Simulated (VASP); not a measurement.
Input of a VASP 6.6.1 run:

The input INCAR:

```
ALGO     = Normal         # electronic algorithm
EDIFF    = 1E-6           # SCF threshold, eV
EDIFFG   = -0.025         # ionic threshold
ENCUT    = 600            # plane-wave cutoff, eV
GGA      = PE             # functional
IBRION   = 2              # ionic algorithm
ISIF     = 3              # what is computed and relaxed
ISMEAR   = 0              # smearing method
LASPH    = True           # aspherical terms in the spheres
LCHARG   = False          # write CHGCAR
LREAL    = False          # projectors in reciprocal space
LWAVE    = False          # write WAVECAR
NELM     = 100            # most SCF steps
NSW      = 80             # ionic steps
PREC     = Accurate       # precision mode
SIGMA    = 0.1            # smearing width, eV
```

File KPOINTS:

```
k-points
0
Gamma
  4 2 2
```

Contents of POSCAR:

```
KF
1.0
    1.9140280921     -3.2111385238      0.0091029317
   -5.5504940631     -3.1005238626     -0.0652640289
   -0.0656716420     -0.0193512440     -6.5431174141
K F
4 4
Direct
    0.5280976220      0.5090231949      0.5126358816
    0.0063782973     -0.0150216944      0.5175687209
   -0.0094968083      0.9970492638      0.0049637517
    0.4789493849      0.4958785527     -0.0163978079
    1.0163908200      0.6549210435      0.2186721976
    0.4597735296      0.1709916827      0.2643222951
    0.5070231217      0.8293236130      0.7526135099
    1.0128840326      0.3578343438      0.7456214511
```

Potentials or basis: VASP PAW PBE potentials, release 64 (K_sv, F).

Launch:

```console
$ cat potpaw_PBE.64/K_sv/POTCAR potpaw_PBE.64/F/POTCAR > POTCAR
$ mpirun -np 1 vasp_std > vasp.out
```

Question: What does it give for the relaxed cell?

Answer: a = 3.738 Å, b = 6.474 Å, c = 6.600 Å, α = 89.95°, β = 89.99°, γ = 90.02°.

Question: Estimate the band gap on the k mesh.

Answer: 5.89 eV.

Question: Estimate the space group after relaxing (to 0.1 Å).

Answer: P6_3/mmc (No. 194).

Question: Predict the relaxed volume.

Answer: 19.97 Å³/atom.

Forces on the atoms (eV/Å):
```
K   -0.005 -0.005 -0.016
K    0.005  0.004  0.002
K    0.006 -0.003  0.018
K   -0.001 -0.005  0.003
F   -0.009  0.002  0.004
F    0.008  0.005 -0.001
F   -0.006 -0.015 -0.004
F    0.001  0.015 -0.007
```

Caveat: the k points lie up to 0.49 Å⁻¹ apart in the final cell.

Cost: the PBE cell relaxation behind this (8 atoms in its input) took 7.6 min of wall time on one MPI rank of AMD EPYC 9R45 (Zen 5). The host was shared with other jobs.
